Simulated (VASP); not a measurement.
# YAl2N3 (P6/mmm) in VASP: notebook

YAl2N3 is run at these levels: PBE; tasks: single point, relaxation of cell and atoms.

All numbers are computed with VASP 6.6.1; they aren't measurements. Logs are shortened: lines on timing, memory, paths and dates and some standing lists are left out, and cuts for length are marked.

### 1 The cell of the first run

It takes space group P6/mmm (No. 191, hexagonal). Conventional cell: a = 5.284 Å, b = 5.284 Å, c = 2.714 Å, α = 90.00°, β = 90.00°, γ = 120.00°. Y (site symmetry 6/mmm) has 2 Y at 2.71 Å and 12 N at 2.97 Å and 6 Al at 3.05 Å within 3.6 Å. Within 2.8 Å of Al (site symmetry -6m2) lie 6 N at 2.04 Å and 2 Al at 2.71 Å. Within 2.8 Å of N (site symmetry mmm) lie 4 Al at 2.04 Å and 6 N at 2.64 to 2.71 Å.

The cell was generated, and may not be a known phase.

### 2 Single point, PBE

Contents of INCAR:

```
SYSTEM = YAl2N3
PREC = Accurate
ENCUT = 600
EDIFF = 1E-6
ISMEAR = 0
SIGMA = 0.15
LREAL = .FALSE.
LASPH = .TRUE.
NELM = 120
ALGO = Normal
ISIF = 2
LWAVE = .FALSE.
LCHARG = .TRUE.
GGA = PE
LELF = .TRUE.
LVHAR = .TRUE.
NBANDS = 25
GGA_COMPAT = .FALSE.
```

Contents of KPOINTS:

```
Automatic mesh
0
G
  3 3 3
  0 0 0
```

Contents of POSCAR:

```
YAl2N3
1.0
    5.2844071277     -0.0000000033      0.0000000000
   -2.6422035610      4.5764308182      0.0000000000
    0.0000000000      0.0000000000      2.7138406880
Y Al N
1 2 3
Direct
    0.0000000000      0.0000000000      0.5000000000
    0.3333333333      0.6666666667      0.5000000000
    0.6666666667      0.3333333333      0.5000000000
    0.5000000000      0.0000000000      0.0000000000
    0.0000000000      0.5000000000      0.0000000000
    0.5000000000      0.5000000000      0.0000000000
```

Potentials or basis: VASP PAW PBE potentials, release 64 (Y_sv, Al, N).

Run with:

```
cat potpaw_PBE.64/Y_sv/POTCAR potpaw_PBE.64/Al/POTCAR potpaw_PBE.64/N/POTCAR > POTCAR
mpirun -np 1 vasp_std > vasp.out
```

OUTCAR:

```text
SYSTEM = YAl2N3
   PREC = Accurate
   ENCUT = 600
   EDIFF = 1E-6
   ISMEAR = 0
   LREAL = .FALSE.
   LASPH = .TRUE.
   NELM = 120
   ISIF = 2
   GGA = PE

 ion  position               nearest neighbor table
   1  0.000  0.000  0.500-   4 2.97   4 2.97   4 2.97   4 2.97   6 2.97   6 2.97   6 2.97   6 2.97
                             5 2.97   5 2.97   5 2.97   5 2.97   2 3.05   3 3.05   3 3.05   2 3.05
   2  0.333  0.667  0.500-   5 2.04   5 2.04   4 2.04   4 2.04   6 2.04   6 2.04   3 3.05   1 3.05
                             3 3.05   1 3.05   1 3.05   3 3.05
   3  0.667  0.333  0.500-   5 2.04   5 2.04   4 2.04   4 2.04   6 2.04   6 2.04   2 3.05   1 3.05
                             2 3.05   1 3.05   1 3.05   2 3.05
   4  0.500  0.000  0.000-   2 2.04   3 2.04   2 2.04   3 2.04   1 2.97   1 2.97   1 2.97   1 2.97

   5  0.000  0.500  0.000-   2 2.04   3 2.04   2 2.04   3 2.04   1 2.97   1 2.97   1 2.97   1 2.97

   6  0.500  0.500  0.000-   2 2.04   3 2.04   2 2.04   3 2.04   1 2.97   1 2.97   1 2.97   1 2.97

  LATTYP: Found a hexagonal cell.
 ALAT       =     5.2844071277
 C/A-ratio  =     0.5135563219

  Lattice vectors:

 A1 = (   5.2844071277,  -0.0000000033,   0.0000000000)
 A2 = (  -2.6422035610,   4.5764308182,   0.0000000000)
 A3 = (   0.0000000000,   0.0000000000,   2.7138406880)

Analysis of symmetry for initial positions (statically):
=====================================================================
 Subroutine PRICEL returns:
 Original cell was already a primitive cell.

 Routine SETGRP: Setting up the symmetry group for a
 hexagonal supercell.

 Subroutine GETGRP returns: Found 24 space group operations
 (whereof 24 operations were pure point group operations)
 out of a pool of 24 trial point group operations.

The static configuration has the point symmetry D_6h.

Analysis of symmetry for dynamics (positions and initial velocities):
=====================================================================
 Subroutine PRICEL returns:
 Original cell was already a primitive cell.

 Routine SETGRP: Setting up the symmetry group for a
 hexagonal supercell.

 Subroutine GETGRP returns: Found 24 space group operations
 (whereof 24 operations were pure point group operations)
 out of a pool of 24 trial point group operations.

The dynamic configuration has the point symmetry D_6h.

 Subroutine INISYM returns: Found 24 space group operations
 (whereof 24 operations are pure point group operations),
 and found     1 'primitive' translations

----------------------------------------------------------------------------------------
[... 88 lines left out ...]
   ISIF   =      2    stress and relaxation
   ISYM   =      2    0-nonsym 1-usesym 2-fastsym
   POTIM  = 0.5000    time-step for ionic-motion
   TEBEG  =    0.0;   TEEND  =   0.0 temperature during run
   PSTRESS=    0.0 pullay stress
   NELECT =      32.0000    total number of electrons
   NUPDOWN=      -1.0000    fix difference up-down
   EMIN   =  10.00;   EMAX   =-10.00  energy-range for DOS
   EFERMI =   0.00;   METHOD = LEGACY
   ISMEAR =     0;   SIGMA  =   0.15  broadening in eV -4-tet -1-fermi 0-gaus
   EFERMI_NEDOS =   21; number of points for ismear=-14 and -15
   IALGO  =     38    algorithm
   IMIX   =      4    mixing-type and parameters
     AMIX     =   0.40;   BMIX     =  1.00
     AMIX_MAG =   1.60;   BMIX_MAG =  1.00
  volume/ion in A,a.u.               =      10.94        73.82
  Fermi-wavevector in a.u.,A,eV,Ry     =   1.288514  2.434938 22.589306  1.660267
  Thomas-Fermi vector in A             =   2.420463
   LORBIT       =      0    0 simple, 1 ext, 2 COOP (PROOUT), +10 PAW based schemes
   GGA     = PE    functional components
   LHFCALC =     F    Hartree Fock is set to
   AEXX    =    0.0000 exact exchange contribution
   IVDW    =     0    specifies the selected vdW correction
   LEPSILON=     F    determine dielectric tensor
   LRPA    =     F    only Hartree local field effects (RPA)
 non-spin polarized calculation
 Gauss-broadening in eV      SIGMA  =   0.15
  energy-cutoff  :      600.00
  volume of cell :       65.63
 maximum number of plane-waves:      2202
 NGX is ok and might be reduce to    42

 number of electron      32.0000000 magnetization

 Free energy of the ion-electron system (eV)
  ---------------------------------------------------
  ext. energy  EPLUGINS =         0.00000000
  ---------------------------------------------------
  free energy    TOTEN  =       -40.86148475 eV

  energy without entropy =      -40.81838518  energy(sigma->0) =      -40.83993497

 E-fermi :   7.7661     XC(G=0): -11.5973

 val. band max:        7.5731662419   @ k =   0.0000   0.0000   0.3333
 cond. band min:       7.7812914860   @ k =   0.3333   0.0000   0.3333
 fundamental gap:      0.2081252441
 Fermi energy:         7.7660965116

 k-point     1 :       0.0000    0.0000    0.0000
  band No.  band energies     occupation
      1     -35.4139      2.00000
      2     -15.4908      2.00000
      3     -15.4908      2.00000
      4     -13.8543      2.00000
      5      -8.9520      2.00000
      6      -6.1936      2.00000
[... 157 lines left out ...]
     24      15.0372      0.00000
     25      16.4034      0.00000

------------------------ aborting loop because EDIFF is reached ----------------------------------------

  FORCE on cell =-STRESS in cart. coord.  units (eV):
  Direction    XX          YY          ZZ          XY          YZ          ZX
  --------------------------------------------------------------------------------------
  -------------------------------------------------------------------------------------
  Total        0.0352255      0.0352255     -0.2504776     -0.0000000     -0.0000000      0.0000000
  in kB        0.8599234      0.8599234     -6.1146559     -0.0000000     -0.0000000      0.0000000
  external PRESSURE =      -1.4649363 kB  Pullay stress =       0.0000000 kB

 VOLUME and BASIS-vectors are now :
 -----------------------------------------------------------------------------
  energy-cutoff  :      600.00
  volume of cell :       65.63
      direct lattice vectors                 reciprocal lattice vectors
     5.284407128 -0.000000003  0.000000000     0.189235987  0.109255448  0.000000000
    -2.642203561  4.576430818  0.000000000     0.000000000  0.218510896  0.000000000
     0.000000000  0.000000000  2.713840688     0.000000000  0.000000000  0.368481468

 POSITION                                       TOTAL-FORCE (eV/Angst)
 -----------------------------------------------------------------------------------
      0.00000      0.00000      1.35692         0.000000      0.000000      0.000000
      0.00000      3.05095      1.35692         0.000000     -0.000000      0.000000
      2.64220      1.52548      1.35692        -0.000000      0.000000      0.000000
      2.64220     -0.00000      0.00000         0.000000      0.000000      0.000000
     -1.32110      2.28822      0.00000         0.000000      0.000000      0.000000
      1.32110      2.28822      0.00000         0.000000      0.000000      0.000000
 -----------------------------------------------------------------------------------
    total drift:                                0.000000     -0.000000     -0.000000

  FREE ENERGIE OF THE ION-ELECTRON SYSTEM (eV)
  ---------------------------------------------------
  free  energy   TOTEN  =       -40.8614847506 eV

  energy  without entropy=      -40.8183851814  energy(sigma->0) =      -40.83993497
```

OSZICAR:

```text
N       E                     dE             d eps       ncg     rms          rms(c)
DAV:   1     0.160156882328E+03    0.16016E+03   -0.17145E+04   300   0.138E+03
DAV:   2    -0.391741011698E+02   -0.19933E+03   -0.18282E+03   422   0.302E+02
DAV:   3    -0.501283417258E+02   -0.10954E+02   -0.10810E+02   440   0.650E+01
DAV:   4    -0.503836102253E+02   -0.25527E+00   -0.25491E+00   391   0.917E+00
DAV:   5    -0.503893132909E+02   -0.57031E-02   -0.57025E-02   416   0.105E+00    0.191E+01
DAV:   6    -0.412530915439E+02    0.91362E+01   -0.25177E+01   367   0.304E+01    0.193E+01
DAV:   7    -0.409534930657E+02    0.29960E+00   -0.26331E+00   341   0.833E+00    0.139E+01
DAV:   8    -0.409422234101E+02    0.11270E-01   -0.11663E+00   359   0.682E+00    0.601E+00
DAV:   9    -0.408619767002E+02    0.80247E-01   -0.22726E-01   352   0.269E+00    0.802E-01
DAV:  10    -0.408615390883E+02    0.43761E-03   -0.16796E-02   390   0.790E-01    0.452E-01
DAV:  11    -0.408614856150E+02    0.53473E-04   -0.59036E-04   356   0.165E-01    0.770E-02
DAV:  12    -0.408614839058E+02    0.17092E-05   -0.85837E-05   406   0.575E-02    0.301E-02
DAV:  13    -0.408614847506E+02   -0.84479E-06   -0.49528E-06   373   0.144E-02
   1 F= -.40861485E+02 E0= -.40839935E+02  d E =-.430996E-01
```

Wall time 22 s (1 thread of Intel Xeon 8481C, shared host); peak memory 0.21 GiB.

What came out:

* Free energy: -40.8615 eV
* Pressure: -0.1 GPa
* Band gap on the k mesh: zero (bands 16 and 17 overlap by 0.63 eV)

Caveat: the k points lie up to 0.77 Å⁻¹ apart, too coarse for converged energies and pressures of a metal.

### 3 Relaxation of cell and atoms, PBE

This run uses another cell than the first one, of 14.01 Å³/atom.

Contents of INCAR:

```
PREC = Accurate
ENCUT = 600
EDIFF = 1E-7
ISMEAR = 0
SIGMA = 0.15
LREAL = False
LASPH = True
NELM = 120
ALGO = Normal
ISIF = 3
LWAVE = False
LCHARG = False
GGA = PE
IBRION = 2
NSW = 36
EDIFFG = -0.08
GGA_COMPAT = False
NELMIN = 4
```

Contents of KPOINTS:

```
Automatic mesh
0
Gamma
  3 3 3
```

Contents of POSCAR:

```
YAl2N3
1.0
    4.6451123300      0.0000000000      0.0000000000
   -2.3225561600      4.0227852800      0.0000000000
    0.0000000000      0.0000000000      4.4992835300
Y Al N
1 2 3
Direct
    0.0000000000      0.0000000000      0.5000000000
    0.3333333300      0.6666666700      0.5000000000
    0.6666666700      0.3333333300      0.5000000000
    0.5000000000      0.0000000000      0.0000000000
    0.0000000000      0.5000000000      0.0000000000
    0.5000000000      0.5000000000      0.0000000000
```

Potentials or basis: VASP PAW PBE potentials, release 64 (Y_sv, Al, N).

Run with:

```
cat potpaw_PBE.64/Y_sv/POTCAR potpaw_PBE.64/Al/POTCAR potpaw_PBE.64/N/POTCAR > POTCAR
mpirun -np 1 vasp_std > vasp.out
```

Run time: 3.2 min. Hardware: 1 thread of Intel Xeon 8481C, shared host; peak memory 0.26 GiB.

It converged, with:

```
Free energy                           : -40.8659 eV
Relaxed volume                        : 10.97 Å³/atom
Relaxed cell                          : a = 5.300 Å, b = 5.300 Å, c = 2.706 Å, α = 90.00°, β = 90.00°, γ = 120.00°
Space group after relaxing (to 0.1 Å) : P6/mmm (No. 191)
Energy gained by relaxing             : 1991.8 meV/atom
Ionic steps                           : 11
Pressure after relaxing               : -0.4 GPa
Band gap on the k mesh                : zero (bands 16 and 17 overlap by 0.57 eV)
```

Stress tensor (GPa, compression positive):
```
-0.99  0.00  0.00
 0.00 -0.99  0.00
 0.00  0.00  0.89
```

The path:
```
step  energy change (eV)  largest force (eV/Å)  pressure (GPa)  volume (Å³)
   1              0.0000                0.0000           -1.77        84.07
   2             -2.7836                0.0000           -6.59        81.49
   3            -11.0776                0.0000           10.05        64.33
   4             -9.4156                0.0000          -14.41        73.60
   5            -11.8910                0.0000           -6.59        68.47
   6            -11.9037                0.0000           -4.93        67.96
   7            -11.8334                0.0000            9.75        62.76
   8            -11.9331                0.0000           -0.29        66.08
   9            -11.9472                0.0000           -0.32        65.88
  10            -11.8462                0.0000           -0.28        65.23
  11            -11.9509                0.0000           -0.36        65.81
```

Final structure:
```cif
data_structure
_symmetry_space_group_name_H-M 'P 1'
_symmetry_Int_Tables_number 1
_cell_length_a 5.2997
_cell_length_b 5.2997
_cell_length_c 2.7056
_cell_angle_alpha 90.000
_cell_angle_beta 90.000
_cell_angle_gamma 120.000
_cell_volume 65.81
loop_
_atom_site_label
_atom_site_type_symbol
_atom_site_fract_x
_atom_site_fract_y
_atom_site_fract_z
_atom_site_occupancy
Y1 Y 0.00000 0.00000 0.50000 1
Al1 Al 0.33333 0.66667 0.50000 1
Al2 Al 0.66667 0.33333 0.50000 1
N1 N 0.50000 0.00000 0.00000 1
N2 N 0.00000 0.50000 0.00000 1
N3 N 0.50000 0.50000 0.00000 1
```

Levels at points of the mesh, in eV from the Fermi level:
| k point | band 13 | band 14 | band 15 | band 16 | band 17 | band 18 | band 19 | band 20 |
| --- | --- | --- | --- | --- | --- | --- | --- | --- |
| (0.00, 0.00, 0.00) | -0.43 | -0.43 | -0.24 | -0.14 | -0.14 | 1.57 | 1.57 | 1.76 |

Caveat: the k points lie up to 0.77 Å⁻¹ apart in the final cell, too coarse for converged energies and pressures of a metal; the volume moved by over 15 % at a fixed basis, so the end points are rough.

The gap in the log of VASP goes by the Fermi energy; the results here count the filled bands.